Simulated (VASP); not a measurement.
# GaP (F-43m) in VASP: notebook

The runs below take GaP through vibrations by perturbation theory, elastic constants, with PBE.

Everything below comes from runs of VASP 6.6.1. Logs are shortened: lines on timing, memory, paths and dates and some standing lists are left out, and cuts for length are marked.

## Step 1: The cell of the first run

It takes space group F-43m (No. 216, cubic). The conventional cell has a = 5.520 Å, b = 5.520 Å, c = 5.520 Å, α = 90.00°, β = 90.00°, γ = 90.00°. Within 3.2 Å of Ga (site symmetry -43m) lie 4 P at 2.39 Å. P (site symmetry -43m) has 4 Ga at 2.39 Å within 3.2 Å.

## Step 2: Vibrations by perturbation theory, PBE

Input file INCAR:

```
SYSTEM = GaP
ALGO = Normal
EDIFF = 1E-8
ENCUT = 520
GGA = PE
IBRION = 8
ISIF = 2
ISMEAR = 0
LASPH = .TRUE.
LCHARG = .TRUE.
LEPSILON = .TRUE.
LREAL = .FALSE.
LWAVE = .FALSE.
NELM = 80
NSW = 1
PREC = Accurate
SIGMA = 0.01
```

Input file KPOINTS:

```
k-points
0
G
  6 6 6
  0 0 0
```

Input file POSCAR:

```
GaP
1.0
    0.0000000000      2.7598000000      2.7598000000
    2.7598000000      0.0000000000      2.7598000000
    2.7598000000      2.7598000000      0.0000000000
Ga P
1 1
Direct
    0.0000000000      0.0000000000      0.0000000000
    0.2500000000      0.2500000000      0.2500000000
```

Potentials or basis: VASP PAW PBE potentials, release 64 (Ga_d, P).

The run is started by

```bash
$ cat potpaw_PBE.64/Ga_d/POTCAR potpaw_PBE.64/P/POTCAR > POTCAR
$ mpirun -np 1 vasp_std > vasp.out
```

OUTCAR:

```text
SYSTEM = GaP
   EDIFF = 1E-8
   ENCUT = 520
   GGA = PE
   IBRION = 8
   ISIF = 2
   ISMEAR = 0
   LASPH = .TRUE.
   LEPSILON = .TRUE.
   LREAL = .FALSE.
   NELM = 80
   NSW = 1
   PREC = Accurate

 ion  position               nearest neighbor table
   1  0.000  0.000  0.000-   2 2.39   2 2.39   2 2.39   2 2.39
   2  0.250  0.250  0.250-   1 2.39   1 2.39   1 2.39   1 2.39

  LATTYP: Found a face centered cubic cell.
 ALAT       =     5.5196000000

  Lattice vectors:

 A1 = (   0.0000000000,   2.7598000000,   2.7598000000)
 A2 = (   2.7598000000,   0.0000000000,   2.7598000000)
 A3 = (   2.7598000000,   2.7598000000,   0.0000000000)

Analysis of symmetry for initial positions (statically):
=====================================================================
 Subroutine PRICEL returns:
 Original cell was already a primitive cell.

 Routine SETGRP: Setting up the symmetry group for a
 face centered cubic supercell.

 Subroutine GETGRP returns: Found 24 space group operations
 (whereof 24 operations were pure point group operations)
 out of a pool of 48 trial point group operations.

The static configuration has the point symmetry T_d .

Analysis of symmetry for dynamics (positions and initial velocities):
=====================================================================
 Subroutine PRICEL returns:
 Original cell was already a primitive cell.

 Routine SETGRP: Setting up the symmetry group for a
 face centered cubic supercell.

 Subroutine GETGRP returns: Found 24 space group operations
 (whereof 24 operations were pure point group operations)
 out of a pool of 48 trial point group operations.

The dynamic configuration has the point symmetry T_d .

 Subroutine INISYM returns: Found 24 space group operations
 (whereof 24 operations are pure point group operations),
 and found     1 'primitive' translations

----------------------------------------------------------------------------------------

                                     Primitive cell

  volume of cell :      42.0400

  direct lattice vectors                    reciprocal lattice vectors
     0.000000000  2.759800000  2.759800000    -0.181172549  0.181172549  0.181172549
     2.759800000  0.000000000  2.759800000     0.181172549 -0.181172549  0.181172549
     2.759800000  2.759800000  0.000000000     0.181172549  0.181172549 -0.181172549

  length of vectors
     3.902946589  3.902946589  3.902946589     0.313800059  0.313800059  0.313800059

  position of ions in fractional coordinates (direct lattice)
     0.000000000  0.000000000  0.000000000
     0.250000000  0.250000000  0.250000000

  ion indices of the primitive-cell ions
   primitive index   ion index
                 1           1
                 2           2

----------------------------------------------------------------------------------------

 KPOINTS: k-points

Automatic generation of k-mesh.
 Grid dimensions read from file:
 generate k-points for:    6    6    6

 Generating k-lattice:
[... 394 lines left out ...]
 ------------------------------------------------------

 Free energy of the ion-electron system (eV)
  ---------------------------------------------------
  ---------------------------------------------------
  free energy    TOTEN  =        -1.60423035 eV

  energy without entropy =       -1.60423035

------------------------ aborting loop because EDIFF is reached ----------------------------------------

--------------------------------------- Ionic step        2  -------------------------------------------

------------------------ aborting loop because EDIFF is reached ----------------------------------------

--------------------------------------- Ionic step        3  -------------------------------------------

------------------------ aborting loop because EDIFF is reached ----------------------------------------

 PIEZOELECTRIC TENSOR FIELD DIRECTION 3  (e Angst)
 -----------------------------------------------------------------------------
    -0.00047 -2.34498  0.00000           (  0.00000 -0.03393  0.00000)
    -2.34498 -0.00047  0.00000           ( -0.03393  0.00000  0.00000)
     0.00000  0.00000 -0.00028           (  0.00000  0.00000 -0.00000)

 PIEZOELECTRIC TENSOR FIELD DIRECTION 3  (C/m^2)
 -----------------------------------------------------------------------------
    -0.00018 -0.89369  0.00000
    -0.89369 -0.00018  0.00000
     0.00000  0.00000 -0.00011

--------------------------------------- Ionic step        4  -------------------------------------------

------------------------ aborting loop because EDIFF is reached ----------------------------------------

[... ionic steps 5 to 6 ...]

--------------------------------------- Ionic step        7  -------------------------------------------

 Free energy of the ion-electron system (eV)
  ---------------------------------------------------
  ---------------------------------------------------
  free energy    TOTEN  =        -0.04786782 eV

  energy without entropy =       -0.04786782

------------------------ aborting loop because EDIFF is reached ----------------------------------------

 INTERNAL STRAIN TENSOR  FOR ION    2  DIRECTION 1   (eV/Angst):
 -----------------------------------------------------------------------------
     0.01408  0.00000  0.00000
     0.00000 -0.00422 -5.98421
     0.00000 -5.98421 -0.00422

 MACROSCOPIC STATIC DIELECTRIC TENSOR (including local field effects in DFT)
 ------------------------------------------------------
          13.819326     0.000000    -0.000000
           0.000000    13.819326    -0.000000
           0.000000     0.000000    13.819326
 ------------------------------------------------------

 PIEZOELECTRIC TENSOR (including local field effects)  for field in x, y, z        (e  Angst)
          XX          YY          ZZ          XY          YZ          ZX
  --------------------------------------------------------------------------------
  x    -0.00000     0.00000     0.00000     0.00000    -2.35666     0.00000
  y     0.00000     0.00000     0.00000     0.00000     0.00000    -2.35666
  z     0.00000     0.00000    -0.00000    -2.35666     0.00000     0.00000

 PIEZOELECTRIC TENSOR (including local field effects)  for field in x, y, z        (C/m^2)
          XX          YY          ZZ          XY          YZ          ZX
  --------------------------------------------------------------------------------
  x    -0.00000     0.00000     0.00000     0.00000    -0.89814     0.00000
  y     0.00000     0.00000     0.00000     0.00000     0.00000    -0.89814
  z     0.00000     0.00000    -0.00000    -0.89814     0.00000     0.00000

 BORN EFFECTIVE CHARGES (including local field effects) (in |e|, cummulative output)
 ---------------------------------------------------------------------------------
 ion    1
    1     2.43891    -0.00000    -0.00000
    2     0.00000     2.43891     0.00000
    3     0.00000    -0.00000     2.43891
 ion    2
    1    -2.43891     0.00000     0.00000
    2    -0.00000    -2.43891    -0.00000
    3    -0.00000     0.00000    -2.43891

 INTERNAL STRAIN TENSOR FOR ION    2 for displacements in x,y,z  (eV/Angst):
          X           Y           Z          XY          YZ          ZX
  --------------------------------------------------------------------------------
  x     0.00000     0.00000     0.00000     0.00000    -5.98421     0.00000
  y     0.00000     0.00000     0.00000     0.00000     0.00000    -5.98421
  z     0.00000     0.00000     0.00000    -5.98421     0.00000     0.00000

 SECOND DERIVATIVES (NOT SYMMETRIZED)
 ------------------------------------
               1X          1Y          1Z          2X          2Y          2Z
  1X    -9.187243    0.000000    0.000000    9.187243    0.000000    0.000000
  1Y     0.000000   -9.187243    0.000000    0.000000    9.187243    0.000000
  1Z     0.000000    0.000000   -9.187243    0.000000    0.000000    9.187243
  2X     9.163230    0.000000    0.000000   -9.163230    0.000000    0.000000
  2Y     0.000000    9.163230    0.000000    0.000000   -9.163230    0.000000
  2Z     0.000000    0.000000    9.163230    0.000000    0.000000   -9.163230

 Eigenvectors and eigenvalues of the dynamical matrix
 ----------------------------------------------------

   1 f  =   10.222842 THz    64.232012 2PiTHz  340.997310 cm-1    42.278259 meV
             X         Y         Z           dx          dy          dz
      0.000000  0.000000  0.000000     0.000000    0.555116    0.000000
      1.379900  1.379900  1.379900     0.000000   -0.831773    0.000000
[... 21 lines left out ...]
   6 f/i=    0.006177 THz     0.038810 2PiTHz    0.206038 cm-1     0.025545 meV
             X         Y         Z           dx          dy          dz
      0.000000  0.000000  0.000000    -0.251588    0.760165    0.225164
      1.379900  1.379900  1.379900    -0.167907    0.507326    0.150272

--------------------------------------------------------------------------------------------------------

 MACROSCOPIC STATIC DIELECTRIC TENSOR IONIC CONTRIBUTION
 ------------------------------------------------------
           2.790476    -0.000000    -0.000000
          -0.000000     2.790476    -0.000000
          -0.000000    -0.000000     2.790476
 ------------------------------------------------------

 ELASTIC MODULI CONTR FROM IONIC RELAXATION (kBar)
 Direction    XX          YY          ZZ          XY          YZ          ZX
 --------------------------------------------------------------------------------
 XX          -0.0000     -0.0000      0.0000     -0.0000      0.0000     -0.0000
 YY          -0.0000     -0.0000     -0.0000     -0.0000     -0.0000     -0.0000
 ZZ           0.0000     -0.0000     -0.0000      0.0000     -0.0000     -0.0000
 XY          -0.0000     -0.0000      0.0000   -146.8112      0.0000      0.0000
 YZ           0.0000     -0.0000     -0.0000      0.0000   -146.8112      0.0000
 ZX          -0.0000     -0.0000     -0.0000      0.0000      0.0000   -146.8112
 --------------------------------------------------------------------------------

 PIEZOELECTRIC TENSOR IONIC CONTR  for field in x, y, z        (C/m^2)
          XX          YY          ZZ          XY          YZ          ZX
  --------------------------------------------------------------------------------
  x    -0.00000     0.00000     0.00000    -0.00000     0.60227    -0.00000
  y     0.00000     0.00000     0.00000    -0.00000    -0.00000     0.60227
  z     0.00000     0.00000    -0.00000     0.60227    -0.00000    -0.00000
```

Run time: 3.9 min. Hardware: 1 thread of Intel Xeon 6975P-C (Granite Rapids), shared host; peak memory 0.22 GiB.

Results:

```
Electronic dielectric tensor (diagonal)                 : 13.82
Born charges (mean of the diagonal)                     : Ga +2.44; P -2.44 e
Highest phonon frequency at Γ, LO-TO splitting left out : 341 cm⁻¹
```

Phonon frequencies in cm⁻¹ (negative: imaginary):
```tsv
q point	frequencies
(0.000, 0.000, 0.000)	0 0 0 341 341 341
```

Electronic dielectric tensor:
```
13.82  0.00  0.00
 0.00 13.82  0.00
 0.00  0.00 13.82
```

Born effective charge tensors (e):
atom 1, Ga
```
2.44 0.00 0.00
0.00 2.44 0.00
0.00 0.00 2.44
```
atom 2, P
```
-2.44  0.00  0.00
 0.00 -2.44  0.00
 0.00  0.00 -2.44
```

## Step 3: Elastic constants, PBE

Input file INCAR:

```
PREC = Accurate ; ENCUT = 600
EDIFF = 1E-8 ; ISMEAR = 0
SIGMA = 0.01 ; LREAL = F
LASPH = T ; NELM = 60
ALGO = Normal ; ISIF = 3
LWAVE = F ; LCHARG = F
GGA = PE ; IBRION = 6
NFREE = 2 ; POTIM = 0.015
NSW = 1
```

Input file KPOINTS:

```
Automatic mesh
0
Gamma
  6 6 6
```

POSCAR is that of step 2.

Potentials or basis: VASP PAW PBE potentials, release 64 (Ga_d, P).

The run is started by

```bash
$ cat potpaw_PBE.64/Ga_d/POTCAR potpaw_PBE.64/P/POTCAR > POTCAR
$ mpirun -np 1 vasp_std > vasp.out
```

OUTCAR:

```text
PREC = Accurate
   ENCUT = 600
   EDIFF = 1E-8
   ISMEAR = 0
   LREAL = F
   LASPH = T
   NELM = 60
   ISIF = 3
   GGA = PE
   IBRION = 6
   NFREE = 2
   POTIM = 0.015
   NSW = 1

 ion  position               nearest neighbor table
   1  0.000  0.000  0.000-   2 2.39   2 2.39   2 2.39   2 2.39
   2  0.250  0.250  0.250-   1 2.39   1 2.39   1 2.39   1 2.39

  LATTYP: Found a face centered cubic cell.
 ALAT       =     5.5196000000

  Lattice vectors:

 A1 = (   0.0000000000,   2.7598000000,   2.7598000000)
 A2 = (   2.7598000000,   0.0000000000,   2.7598000000)
 A3 = (   2.7598000000,   2.7598000000,   0.0000000000)

Analysis of symmetry for initial positions (statically):
=====================================================================
[... 797 lines left out ...]
  x    -0.00000     0.00000     0.00000     0.00000     6.25860     0.00000
  y     0.00000    -0.00000     0.00000     0.00000     0.00000     6.25860
  z     0.00000     0.00000    -0.00000     6.25860     0.00000     0.00000

 INTERNAL STRAIN TENSOR FOR ION    2 for displacements in x,y,z  (eV/Angst):
          X           Y           Z          XY          YZ          ZX
  --------------------------------------------------------------------------------
  x     0.00000    -0.00000    -0.00000     0.00000    -6.25806     0.00000
  y    -0.00000     0.00000    -0.00000     0.00000     0.00000    -6.25806
  z    -0.00000    -0.00000     0.00000    -6.25806     0.00000     0.00000

 Eigenvectors and eigenvalues of the dynamical matrix
 ----------------------------------------------------

   1 f  =   10.209595 THz    64.148775 2PiTHz  340.555418 cm-1    42.223471 meV
             X         Y         Z           dx          dy          dz
      0.000000  0.000000  0.000000     0.000000    0.554255   -0.000000
      1.379900  1.379900  1.379900    -0.000000   -0.832347   -0.000000
[... 21 lines left out ...]
   6 f/i=    0.004402 THz     0.027656 2PiTHz    0.146823 cm-1     0.018204 meV
             X         Y         Z           dx          dy          dz
      0.000000  0.000000  0.000000     0.765771   -0.261697    0.194709
      1.379900  1.379900  1.379900     0.509922   -0.174262    0.129656

--------------------------------------------------------------------------------------------------------

 ELASTIC MODULI CONTR FROM IONIC RELAXATION (kBar)
 Direction    XX          YY          ZZ          XY          YZ          ZX
 --------------------------------------------------------------------------------
 XX          -0.0000     -0.0000     -0.0000     -0.0000      0.0000     -0.0000
 YY          -0.0000     -0.0000     -0.0000     -0.0000     -0.0000      0.0000
 ZZ          -0.0000     -0.0000     -0.0000      0.0000     -0.0000     -0.0000
 XY          -0.0000     -0.0000      0.0000   -163.2483     -0.0000      0.0000
 YZ           0.0000     -0.0000     -0.0000     -0.0000   -163.2483     -0.0000
 ZX          -0.0000      0.0000     -0.0000      0.0000     -0.0000   -163.2483
 --------------------------------------------------------------------------------

 TOTAL ELASTIC MODULI (kBar)
 Direction    XX          YY          ZZ          XY          YZ          ZX
 --------------------------------------------------------------------------------
 XX        1232.5729    502.2874    502.2874     -0.0000      0.0000     -0.0000
 YY         502.2874   1232.5729    502.2874     -0.0000     -0.0000      0.0000
 ZZ         502.2874    502.2874   1232.5729     -0.0000      0.0000     -0.0000
 XY          -0.0000     -0.0000     -0.0000    637.8939     -0.0000      0.0000
 YZ           0.0000     -0.0000      0.0000     -0.0000    637.8939     -0.0000
 ZX          -0.0000      0.0000     -0.0000      0.0000     -0.0000    637.8939
 --------------------------------------------------------------------------------
```

OSZICAR:

```text
N       E                     dE             d eps       ncg     rms          rms(c)
DAV:   1     0.849690796140E+02    0.84969E+02   -0.10114E+04   416   0.212E+03
DAV:   2    -0.276096453108E+01   -0.87730E+02   -0.84110E+02   471   0.348E+02
[... 204 lines left out ...]
DAV:   2    -0.911043025693E+01   -0.19021E-02   -0.20706E-02  1585   0.109E+00    0.853E-02
DAV:   3    -0.911036604792E+01    0.64209E-04   -0.44684E-04  1438   0.206E-01    0.399E-02
DAV:   4    -0.911036023616E+01    0.58118E-05   -0.98839E-05  1456   0.112E-01    0.110E-02
DAV:   5    -0.911036103848E+01   -0.80232E-06   -0.25500E-05  1296   0.459E-02    0.857E-03
DAV:   6    -0.911036104526E+01   -0.67757E-08   -0.10750E-06  1484   0.974E-03    0.476E-03
DAV:   7    -0.911036110287E+01   -0.57613E-07   -0.18912E-07  1331   0.373E-03    0.950E-04
DAV:   8    -0.911036110075E+01    0.21182E-08   -0.82766E-09   949   0.131E-03
  17 F= -.91103611E+01 E0= -.91103611E+01  d E =-.546854E-64
```

stdout:

```text
POSCAR found type information on POSCAR GaP
 POSCAR found :  2 types and       2 ions
 scaLAPACK will be used
 LDA part: xc-table for (Slater+PW92), standard interpolation
 POSCAR, INCAR and KPOINTS ok, starting setup
 FFT: planning ... GRIDC
 FFT: planning ... GRID_SOFT
 FFT: planning ... GRID
 WAVECAR not read
 entering main loop
 Found     2 degrees of freedom:
 Adding 6 more for cell shape distortion
 Finite differences POTIM= 0.01500 DOF=   8
 bond charge predicted
 Finite differences progress:
 bond charge predicted
 Finite differences progress:
 bond charge predicted
 Finite differences progress:
 bond charge predicted
 Finite differences progress:
 bond charge predicted
 Finite differences progress:
 bond charge predicted
 Finite differences progress:
 bond charge predicted
 Finite differences progress:
 bond charge predicted
 Finite differences progress:
 bond charge predicted
 Finite differences progress:
 bond charge predicted
 Finite differences progress:
 bond charge predicted
 Finite differences progress:
 bond charge predicted
 Finite differences progress:
 bond charge predicted
 Finite differences progress:
 bond charge predicted
 Finite differences progress:
 bond charge predicted
 Finite differences progress:
 bond charge predicted
 Finite differences progress:
```

Wall time 3 min (1 thread of Intel Xeon 6975P-C (Granite Rapids), shared host); peak memory 0.23 GiB.

Results:

```
Elastic constants C11, C12, C44                         : 123, 50, 64 GPa
Voigt bulk modulus                                      : 74 GPa
Highest phonon frequency at Γ, LO-TO splitting left out : 341 cm⁻¹
```

Phonon frequencies in cm⁻¹ (negative: imaginary):
```csv
q point,frequencies
"(0.000, 0.000, 0.000)",0 0 0 341 341 341
```

Elastic tensor in Voigt notation (GPa, in the Cartesian axes of the cell as first typed):
```
123  50  50   0   0   0
 50 123  50   0   0   0
 50  50 123   0   0   0
  0   0   0  64   0   0
  0   0   0   0  64   0
  0   0   0   0   0  64
```

Clamped-ion elastic tensor (GPa):
```
123  50  50   0   0   0
 50 123  50   0   0   0
 50  50 123   0   0   0
  0   0   0  80   0   0
  0   0   0   0  80   0
  0   0   0   0   0  80
```

On the elastic constants: the cell is under a tension of 0.56 GPa (a pressure of −0.56 GPa), the mean of the first three numbers on the first "in kB" line of OUTCAR. By the convention of its IBRION = 6 tables, VASP leaves the pressure out of the nine constants of the upper-left block (C11, C12, …, C33). The slopes of stress against strain, which give the moduli and decide stability, include it. So 0.56 GPa was taken from those nine, and the others, such as C44, are unchanged. The table in the OUTCAR excerpt is as VASP printed it.
